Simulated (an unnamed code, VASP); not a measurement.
# Au in VASP and in the unnamed code

```
Au
1.0
     2.86261    0.00000    0.00000
    -1.43130    2.47909    0.00000
     0.00000    0.00000   25.34920
Au
5
Direct
  0.83333 0.16667 0.31539
  0.16667 0.83333 0.40811
  0.50000 0.50000 0.50000
  0.83333 0.16667 0.59189
  0.16667 0.83333 0.68461
```

Alike in both runs: functional LDA; k mesh 13 × 13 × 1; occupations fermi-dirac, width 0.05 eV; no spin polarisation.

The unnamed code relaxed the structure, and its values are those at the end. VASP's run is a single point on that final structure, the one shown.

|  | VASP | unnamed code |
| --- | --- | --- |
| version | VASP 6.6.1 | unnamed code |
| potentials or method | VASP PAW LDA potentials, release 64 (Au) | PAW with the unnamed code's default frozen-core files, scalar-relativistic |
| plane-wave cutoff (eV) | 520 | 420 |
| valence electrons in the cell | 55 | 95 |

|  | VASP | unnamed code | unnamed code less VASP |
| --- | --- | --- | --- |
| rms of the force components (eV/Å) | 0.009 | 0.001 | -0.0080 |

LDA's correlation is that of Perdew and Zunger in VASP and of Perdew and Wang (1992) in the unnamed code. VASP's potentials hold 55 valence electrons a cell and the unnamed code's 95, so a difference there can come from the potentials and not from the codes. The unnamed code's warnings: stress scf threshold loose, xc potential rough in thin density.

Spin-orbit coupling is off throughout.

Cost of the runs:

- unnamed code: 35 s of wall time on 2 threads of an Arm Neoverse V2, started by `dft run input.yaml --threads 2 --pin off --max-ram 4096MiB --backend cpu --events-out ev --progress --plain --runs-dir out`.

Each time is that of a single run on a shared host, so it is rough. The unnamed code's time covers its whole relaxation, of 3 steps. The unnamed code was a development build.
